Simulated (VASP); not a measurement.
# InGaO (I4/mmm) in VASP: single point with PBE

Aim: the single point of InGaO with PBE.

Program: VASP 6.6.1. These are calculated values, not measurements. Logs are shortened: lines on timing, memory, paths and dates and some standing lists are left out, and cuts for length are marked.

### 1 The cell of the first run

It takes space group I4/mmm (No. 139, tetragonal). Conventional cell: a = 4.157 Å, b = 4.157 Å, c = 13.140 Å, α = 90.00°, β = 90.00°, γ = 90.00°. Within 3.9 Å of In (site symmetry mmm) lie 4 In at 2.94 Å and 4 O at 3.09 Å and 4 Ga at 3.23 Å. Within 2.4 Å of Ga (site symmetry 4mm) lie 1 O at 1.82 Å. Within 2.4 Å of O (site symmetry 4mm) lie 1 Ga at 1.82 Å.

The cell was generated, and may not be a known phase.

### 2 Single point, PBE

INCAR

```
  PREC = Accurate
  ENCUT = 600
  EDIFF = 1E-6
  ISMEAR = 0
  SIGMA = 0.15
  LREAL = False
  LASPH = True
  NELM = 120
  ALGO = Normal
  ISIF = 2
  LWAVE = False
  LCHARG = False
  GGA = PE
  NBANDS = 41
  GGA_COMPAT = False
```

KPOINTS

```
regular mesh
0
Gamma
  4 4 4
```

POSCAR

```
InGaO
1.0
   -2.0786357123      2.0786357123      6.5701405305
    2.0786357123     -2.0786357123      6.5701405305
    2.0786357123      2.0786357123     -6.5701405305
In Ga O
2 2 2
Direct
    0.5000000000      0.0000000000      0.5000000000
    0.0000000000      0.5000000000      0.5000000000
    0.1878558993      0.1878558993      0.0000000000
    0.8121441007      0.8121441007      0.0000000000
    0.3264778834      0.3264778834      0.0000000000
    0.6735221166      0.6735221166      0.0000000000
```

Potentials or basis: VASP PAW PBE potentials, release 64 (In_d, Ga_d, O).

Run with:

```
> cat potpaw_PBE.64/In_d/POTCAR potpaw_PBE.64/Ga_d/POTCAR potpaw_PBE.64/O/POTCAR > POTCAR
> mpirun -np 1 vasp_std > vasp.out
```

OUTCAR:

```text
PREC = Accurate
   ENCUT = 600
   EDIFF = 1E-6
   ISMEAR = 0
   LREAL = False
   LASPH = True
   NELM = 120
   ISIF = 2
   GGA = PE

 ion  position               nearest neighbor table
   1  0.500  0.000  0.500-   2 2.94   2 2.94   2 2.94   2 2.94   3 3.23   4 3.23   4 3.23   3 3.23

   2  0.000  0.500  0.500-   1 2.94   1 2.94   1 2.94   1 2.94   3 3.23   4 3.23   3 3.23   4 3.23

   3  0.188  0.188  0.000-   5 1.82   2 3.23   1 3.23   2 3.23   1 3.23
   4  0.812  0.812  0.000-   6 1.82   1 3.23   2 3.23   2 3.23   1 3.23
   5  0.326  0.326  0.000-   3 1.82
   6  0.674  0.674  0.000-   4 1.82

  LATTYP: Found a body centered tetragonal cell.
 ALAT       =     4.1572714246
 C/A-ratio  =     3.1607945979

  Lattice vectors:

 A1 = (  -2.0786357123,   2.0786357123,   6.5701405305)
 A2 = (   2.0786357123,  -2.0786357123,   6.5701405305)
 A3 = (   2.0786357123,   2.0786357123,  -6.5701405305)

Analysis of symmetry for initial positions (statically):
=====================================================================
 Subroutine PRICEL returns:
 Original cell was already a primitive cell.

 Routine SETGRP: Setting up the symmetry group for a
 body centered tetragonal supercell.

 Subroutine GETGRP returns: Found 16 space group operations
 (whereof 16 operations were pure point group operations)
 out of a pool of 16 trial point group operations.

The static configuration has the point symmetry D_4h.

Analysis of symmetry for dynamics (positions and initial velocities):
=====================================================================
 Subroutine PRICEL returns:
 Original cell was already a primitive cell.

 Routine SETGRP: Setting up the symmetry group for a
 body centered tetragonal supercell.

 Subroutine GETGRP returns: Found 16 space group operations
 (whereof 16 operations were pure point group operations)
 out of a pool of 16 trial point group operations.

The dynamic configuration has the point symmetry D_4h.

 Subroutine INISYM returns: Found 16 space group operations
 (whereof 16 operations are pure point group operations),
 and found     1 'primitive' translations

----------------------------------------------------------------------------------------

                                     Primitive cell

  volume of cell :     113.5511

  direct lattice vectors                    reciprocal lattice vectors
    -2.078635712  2.078635712  6.570140530     0.000000000  0.240542389  0.076101873
     2.078635712 -2.078635712  6.570140530     0.240542389  0.000000000  0.076101873
     2.078635712  2.078635712 -6.570140530     0.240542389  0.240542389  0.000000000

  length of vectors
     7.197791289  7.197791289  7.197791289     0.252293749  0.252293749  0.340178309

  position of ions in fractional coordinates (direct lattice)
     0.500000000  0.000000000  0.500000000
     0.000000000  0.500000000  0.500000000
     0.187855899  0.187855899  0.000000000
     0.812144101  0.812144101  0.000000000
     0.326477883  0.326477883  0.000000000
     0.673522117  0.673522117  0.000000000

  ion indices of the primitive-cell ions
   primitive index   ion index
                 1           1
                 2           2
                 3           3
                 4           4
                 5           5
                 6           6

----------------------------------------------------------------------------------------

 KPOINTS: regular mesh

Automatic generation of k-mesh.
 Grid dimensions read from file:
 generate k-points for:    4    4    4

 Generating k-lattice:

  Cartesian coordinates                     Fractional coordinates (reciprocal lattice)
     0.000000000  0.060135597  0.019025468     0.250000000 -0.000000000  0.000000000
     0.060135597  0.000000000  0.019025468    -0.000000000  0.250000000  0.000000000
     0.060135597  0.060135597  0.000000000     0.000000000  0.000000000  0.250000000

  Length of vectors
     0.063073437  0.063073437  0.085044577

  Shift w.r.t. Gamma in fractional coordinates (k-lattice)
     0.000000000  0.000000000  0.000000000

 Subroutine IBZKPT returns following result:
 ===========================================

 Found     13 irreducible k-points:

 Following reciprocal coordinates:
            Coordinates               Weight
  0.000000  0.000000  0.000000      1.000000
  0.250000  0.000000 -0.000000      8.000000
  0.500000  0.000000 -0.000000      4.000000
  0.250000  0.250000 -0.000000      8.000000
  0.500000  0.250000 -0.000000     16.000000
 -0.250000  0.250000  0.000000      4.000000
  0.500000  0.500000 -0.000000      2.000000
  0.250000  0.250000  0.250000      2.000000
 -0.250000  0.250000  0.250000      4.000000
  0.500000  0.500000  0.250000      4.000000
 -0.250000  0.500000  0.250000      8.000000
 -0.250000 -0.250000  0.250000      2.000000
  0.500000  0.500000  0.500000      1.000000
   k-points           NKPTS =     13   k-points in BZ     NKDIM =     13   number of bands    NBANDS=     41
   number of dos      NEDOS =    301   number of ions     NIONS =      6
   total plane-waves  NPLWV = 216000
   dimension x,y,z NGX =    60 NGY =   60 NGZ =   60
   dimension x,y,z NGXF=   120 NGYF=  120 NGZF=  120
   ions per type =               2   2   2
   NGX,Y,Z   is equivalent  to a cutoff of  13.86, 13.86, 13.86 a.u.
   NGXF,Y,Z  is equivalent  to a cutoff of  27.72, 27.72, 27.72 a.u.
 SYSTEM =  unknown system
   PREC   = accura    normal or accurate (medium, high low for compatibility)
   ISTART =      0    job   : 0-new  1-cont  2-samecut
   ICHARG =      2    charge: 1-file 2-atom 10-const
   ISPIN  =      1    spin polarized calculation?
   LNONCOLLINEAR =      F non collinear calculations
   LSORBIT =      F    spin-orbit coupling
   LASPH  =      T    aspherical Exc in radial PAW
   ENCUT  =  600.0 eV  44.10 Ry    6.64 a.u.  14.38 14.38 14.38*2*pi/ulx,y,z
   NELM   =    120;   NELMIN=  2; NELMDL= -5     # of ELM steps
   EDIFF  = 0.1E-05   stopping-criterion for ELM
   LREAL  =      F    real-space projection
   EDIFFG = 0.1E-04   stopping-criterion for IOM
   NSW    =      0    number of steps for IOM
   IBRION =     -1    ionic relax: 0-MD 1-quasi-New 2-CG
   NFREE  =      0    steps in history (QN), initial steepest desc. (CG)
   ISIF   =      2    stress and relaxation
   ISYM   =      2    0-nonsym 1-usesym 2-fastsym
   POTIM  = 0.5000    time-step for ionic-motion
   TEBEG  =    0.0;   TEEND  =   0.0 temperature during run
   PSTRESS=    0.0 pullay stress
   NELECT =      64.0000    total number of electrons
   NUPDOWN=      -1.0000    fix difference up-down
   EMIN   =  10.00;   EMAX   =-10.00  energy-range for DOS
   EFERMI =   0.00;   METHOD = LEGACY
   ISMEAR =     0;   SIGMA  =   0.15  broadening in eV -4-tet -1-fermi 0-gaus
   EFERMI_NEDOS =   21; number of points for ismear=-14 and -15
   IALGO  =     38    algorithm
   IMIX   =      4    mixing-type and parameters
     AMIX     =   0.40;   BMIX     =  1.00
     AMIX_MAG =   1.60;   BMIX_MAG =  1.00
  volume/ion in A,a.u.               =      18.93       127.71
  Fermi-wavevector in a.u.,A,eV,Ry     =   1.352294  2.555464 24.880949  1.828698
  Thomas-Fermi vector in A             =   2.479644
   LORBIT       =      0    0 simple, 1 ext, 2 COOP (PROOUT), +10 PAW based schemes
   GGA     = PE    functional components
   LHFCALC =     F    Hartree Fock is set to
   AEXX    =    0.0000 exact exchange contribution
   IVDW    =     0    specifies the selected vdW correction
   LEPSILON=     F    determine dielectric tensor
   LRPA    =     F    only Hartree local field effects (RPA)
 non-spin polarized calculation
 Gauss-broadening in eV      SIGMA  =   0.15
  energy-cutoff  :      600.00
  volume of cell :      113.55
 maximum number of plane-waves:      3818
 NGX is ok and might be reduce to    60
   NGX = 29   NGY = 29   NGZ = 29

 number of electron      63.9999991 magnetization

 Free energy of the ion-electron system (eV)
  ---------------------------------------------------
  ext. energy  EPLUGINS =         0.00000000
  ---------------------------------------------------
  free energy    TOTEN  =       -23.22529976 eV

  energy without entropy =      -23.21978173  energy(sigma->0) =      -23.22254074

 E-fermi :   5.3303     XC(G=0): -10.2099

 val. band max:        5.1812165830   @ k =  -0.2500   0.2500   0.0000
 cond. band min:       5.4868991569   @ k =  -0.2500   0.2500   0.2500
 fundamental gap:      0.3056825739
 Fermi energy:         5.3303232125

 k-point     1 :       0.0000    0.0000    0.0000
  band No.  band energies     occupation
      1     -12.7430      2.00000
      2     -12.5020      2.00000
      3     -10.2087      2.00000
      4      -9.9579      2.00000
      5      -9.8558      2.00000
      6      -9.7038      2.00000
[... 33 lines left out ...]
     40      11.5120      0.00000
     41      11.5120      0.00000

 k-point     2 :       0.2500    0.0000   -0.0000
  band No.  band energies     occupation
      1     -12.6869      2.00000
      2     -12.5210      2.00000
      3     -10.0597      2.00000
      4      -9.8444      2.00000
      5      -9.7699      2.00000
      6      -9.6670      2.00000
[... 33 lines left out ...]
     40      11.2390      0.00000
     41      12.1137      0.00000

 k-point     3 :       0.5000    0.0000   -0.0000
  band No.  band energies     occupation
      1     -12.5865      2.00000
      2     -12.5837      2.00000
      3      -9.6711      2.00000
      4      -9.6687      2.00000
      5      -9.6261      2.00000
      6      -9.6081      2.00000
[... 391 lines left out ...]
      2     -12.5097      2.00000
      3     -10.2087      2.00000
      4      -9.9497      2.00000
      5      -9.8537      2.00000
      6      -9.7058      2.00000
[... 33 lines left out ...]
     40      10.9465      0.00000
     41      10.9465      0.00000

 k-point    13 :       0.5000    0.5000    0.5000
  band No.  band energies     occupation
      1     -12.7246      2.00000
      2     -12.5180      2.00000
      3     -10.2086      2.00000
      4      -9.9417      2.00000
      5      -9.8512      2.00000
      6      -9.7078      2.00000
[... 33 lines left out ...]
     40      10.3117      0.00000
     41      11.5389      0.00000

------------------------ aborting loop because EDIFF is reached ----------------------------------------

  FORCE on cell =-STRESS in cart. coord.  units (eV):
  Direction    XX          YY          ZZ          XY          YZ          ZX
  --------------------------------------------------------------------------------------
  -------------------------------------------------------------------------------------
  Total        0.4086891      0.4086891     -0.0387578      0.0000000      0.0000000      0.0000000
  in kB        5.7664983      5.7664983     -0.5468629      0.0000000      0.0000000      0.0000000
  external PRESSURE =       3.6620446 kB  Pullay stress =       0.0000000 kB

 VOLUME and BASIS-vectors are now :
 -----------------------------------------------------------------------------
  energy-cutoff  :      600.00
  volume of cell :      113.55
      direct lattice vectors                 reciprocal lattice vectors
    -2.078635712  2.078635712  6.570140530     0.000000000  0.240542389  0.076101873
     2.078635712 -2.078635712  6.570140530     0.240542389  0.000000000  0.076101873
     2.078635712  2.078635712 -6.570140530     0.240542389  0.240542389  0.000000000

 POSITION                                       TOTAL-FORCE (eV/Angst)
 -----------------------------------------------------------------------------------
      0.00000      2.07864      0.00000         0.000000      0.000000      0.000000
      2.07864      0.00000      0.00000         0.000000      0.000000      0.000000
      0.00000      0.00000      2.46848         0.000000      0.000000     -0.062867
      0.00000      0.00000     10.67180        -0.000000     -0.000000      0.062867
      0.00000      0.00000      4.29001         0.000000      0.000000      0.113659
      0.00000      0.00000      8.85027        -0.000000     -0.000000     -0.113659
 -----------------------------------------------------------------------------------
    total drift:                               -0.000000      0.000000     -0.000000

  FREE ENERGIE OF THE ION-ELECTRON SYSTEM (eV)
  ---------------------------------------------------
  free  energy   TOTEN  =       -23.2252997586 eV

  energy  without entropy=      -23.2197817281  energy(sigma->0) =      -23.22254074
```

Run time: 4.7 min. Hardware: 1 thread of Intel Xeon 8481C, shared host; peak memory 0.5 GiB.

What came out:

```
Free energy            : -23.2253 eV
Pressure               : 0.4 GPa
Largest force          : 0.114 eV/Å
Band gap on the k mesh : zero (bands 32 and 33 overlap by 2.00 eV)
```

Forces on the atoms (eV/Å):
```
In   0.000  0.000  0.000
In   0.000  0.000  0.000
Ga   0.000  0.000 -0.063
Ga   0.000  0.000  0.063
O    0.000  0.000  0.114
O    0.000  0.000 -0.114
```

Stress tensor (GPa, compression positive):
```
 0.58  0.00  0.00
 0.00  0.58  0.00
 0.00  0.00 -0.05
```

Caveat: the k points lie up to 0.40 Å⁻¹ apart, too coarse for converged energies and pressures of a metal; spin-orbit coupling is left out, which moves the levels of the heavy elements.

The gap in the log of VASP goes by the Fermi energy; the results here count the filled bands.